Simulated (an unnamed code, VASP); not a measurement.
**ZrO2: VASP beside the unnamed code**

File POSCAR:

```
ZrO2
1.0
    4.8676509961      0.0000000000      0.0000000000
    0.0000000000      4.8676509961      0.0000000000
    0.0000000000      0.0000000000      3.3058859359
Zr O
2 4
Direct
    0.0000000000      0.0000000000      0.0000000000
    0.5000000000      0.5000000000      0.5000000000
    0.6942437746      0.3057562254      0.0000000000
    0.1942437746      0.1942437746      0.5000000000
    0.8057562254      0.8057562254      0.5000000000
    0.3057562254      0.6942437746      0.0000000000
```

The input INCAR.step1:

```
PREC     = Accurate       # precision mode
ENCUT    = 660            # plane-wave cutoff, eV
ISMEAR   = 0              # smearing method
SIGMA    = 0.05           # smearing width, eV
LREAL    = F              # projectors in reciprocal space
LASPH    = T              # aspherical terms in the spheres
NELM     = 120            # most SCF steps
NBANDS   = 33             # bands
GGA      = PE             # functional
ALGO     = Normal         # electronic algorithm
EDIFF    = 1E-5           # SCF threshold, eV
LWAVE    = T              # write WAVECAR
LCHARG   = F              # write CHGCAR
GGA_COMPAT= F
```

INCAR.step2

```
PREC     = Accurate       # precision mode
ENCUT    = 660            # plane-wave cutoff, eV
EDIFF    = 1E-6           # SCF threshold, eV
ISMEAR   = 0              # smearing method
SIGMA    = 0.05           # smearing width, eV
LREAL    = F              # projectors in reciprocal space
LASPH    = T              # aspherical terms in the spheres
NELM     = 120            # most SCF steps
ALGO     = Normal         # electronic algorithm
ISIF     = 2              # what is computed and relaxed
LWAVE    = F              # write WAVECAR
LCHARG   = F              # write CHGCAR
METAGGA  = R2SCAN         # meta-GGA
LMIXTAU  = T            
NBANDS   = 33             # bands
ISTART   = 1            
GGA_COMPAT= F
```

KPOINTS

```
Automatic mesh
0
Gamma
  6 6 8
```

Input for the unnamed code:

```yaml
crystal:
  lattice:
    - [4.8676509961, 0.0, 0.0]
    - [0.0, 4.8676509961, 0.0]
    - [0.0, 0.0, 3.3058859359]
  atoms:
    - { symbol: Zr, position: [0.0, 0.0, 0.0] }
    - { symbol: Zr, position: [0.5, 0.5, 0.5] }
    - { symbol: O, position: [0.6942437746, 0.3057562254, 0.0] }
    - { symbol: O, position: [0.1942437746, 0.1942437746, 0.5] }
    - { symbol: O, position: [0.8057562254, 0.8057562254, 0.5] }
    - { symbol: O, position: [0.3057562254, 0.6942437746, 0.0] }
basis:
  ecutwfc: 500
kpoints:
  mp_grid: { grid: [6, 6, 8] }
hamiltonian:
  xc: r2scan
scf:
  occupations: { method: gaussian, width: 0.05 }
output:
  forces: true
  stress: true
  eigenvalues: true
```

Change from the starting cell: strain +0.0150 x Voigt [0, 0, 1, 0, 0, 0], atoms carried along.

Alike in both runs: task single point; functional r2SCAN; k mesh 6 × 6 × 8; occupations gaussian, width 0.05 eV; no spin polarisation.

|  | VASP | unnamed code |
| --- | --- | --- |
| version | VASP 6.6.1 | unnamed code |
| potentials or method | VASP PAW PBE potentials, release 64 (Zr_sv, O) | scalar-relativistic, plane waves, PAW |
| plane-wave cutoff (eV) | 660 | 500 |
| valence electrons in the cell | 48 | 48 |

|  | VASP | unnamed code | unnamed code less VASP |
| --- | --- | --- | --- |
| gap on the k mesh at the Fermi level (eV) | 4.03 | 4.04 | +0.014 |
| least direct gap on the mesh (eV) | 4.03 | 4.04 | +0.014 |
| pressure (GPa) | -3.7 | -3.8 | -0.09 |
| traceless stress, the component that is largest in VASP (GPa) | -3.07 | -3.17 | -0.103 |
| rms of the force components (eV/Å) | 0.044 | 0.046 | +0.0026 |

VASP's potentials were made for PBE, not for r2SCAN. Atom by atom the forces differ by 0.003 eV/Å (rms over components).

Time and hardware:

|  | VASP | unnamed code |
| --- | --- | --- |
| wall time | not given | 26 s |
| run on | 1 core | 1 thread |
| processor | virtual AMD Turin | Intel Xeon at 2.5 GHz (Skylake/Cascade Lake) |
| launch command | `mpirun -np 1 vasp_std > vasp.out` | `dft run input.yaml --threads 1 --pin off --max-ram 2560MiB --backend cpu --events-out ev --progress --plain --runs-dir out` |

Each run was timed once on a host shared with other jobs, which can slow it. A time includes anything else that the run computed. The unnamed code was a development build. These times show the scale of the cost.
